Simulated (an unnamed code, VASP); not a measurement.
P: VASP beside the unnamed code

The input INCAR:

```
PREC = Accurate
ENCUT = 500
EDIFF = 1E-7
ISMEAR = 0
SIGMA = 0.1
LREAL = False
LASPH = True
NELM = 120
ALGO = Normal
ISIF = 3
LWAVE = False
LCHARG = False
GGA = PS
IBRION = 2
NSW = 90
EDIFFG = -0.04
GGA_COMPAT = False
NELMIN = 4
```

Contents of KPOINTS:

```
Automatic mesh
0
Gamma
  6 6 6
```

POSCAR

```
P
1.0
    1.8088002694      1.0443113225      2.3357564962
   -1.8088002694      1.0443113225      2.3357564962
    0.0000000000     -2.0886226449      2.3357564962
P
1
Direct
    0.0000000000      0.0000000000      0.0000000000
```

Input for the unnamed code:

```yaml
crystal:
  lattice:
    - [1.8088002694, 1.0443113225, 2.3357564962]
    - [-1.8088002694, 1.0443113225, 2.3357564962]
    - [0.0, -2.0886226449, 2.3357564962]
  atoms:
    - { symbol: P, position: [0.0, 0.0, 0.0] }
basis:
  ecutwfc: 420
kpoints:
  mp_grid: { grid: [6, 6, 6] }
hamiltonian:
  xc: pbesol
scf:
  occupations: { method: gaussian, width: 0.1 }
  lower_state_search: "off"
output:
  forces: true
  stress: true
  eigenvalues: true
relax:
  adjacent_minimum: "off"
  f_tol: 0.04
  max_steps: 70
  cell: { stress_tol: 0.4 }
```

Alike in both runs: task relaxation of cell and atoms; functional PBEsol; k mesh 6 × 6 × 6; occupations gaussian, width 0.1 eV; no spin polarisation.

|  | VASP | unnamed code |
| --- | --- | --- |
| version | VASP 6.6.1 | unnamed code |
| potentials or method | VASP PAW PBE potentials, release 64 (P), cutoff 500 eV | scalar-relativistic, plane waves, PAW |
| valence electrons in the cell | 5 | 5 |

|  | VASP | unnamed code | unnamed code less VASP |
| --- | --- | --- | --- |
| gap on the k mesh at the Fermi level, each at its own relaxed structure (eV) | none | none | - |
| relaxed volume (Å³/atom) | 14.21 | 14.21 | +0.006 |
| relaxed cell length with the largest relative difference (Å) | 2.422 | 2.422 | +0.0004 |

VASP's potentials were made for PBE, not for PBEsol. A gap of «none» marks a metal or a gap that the smearing closes.

The k mesh is coarse, so the values compare programs but aren't converged. Noted on VASP's run: the volume moved by over 15 %.
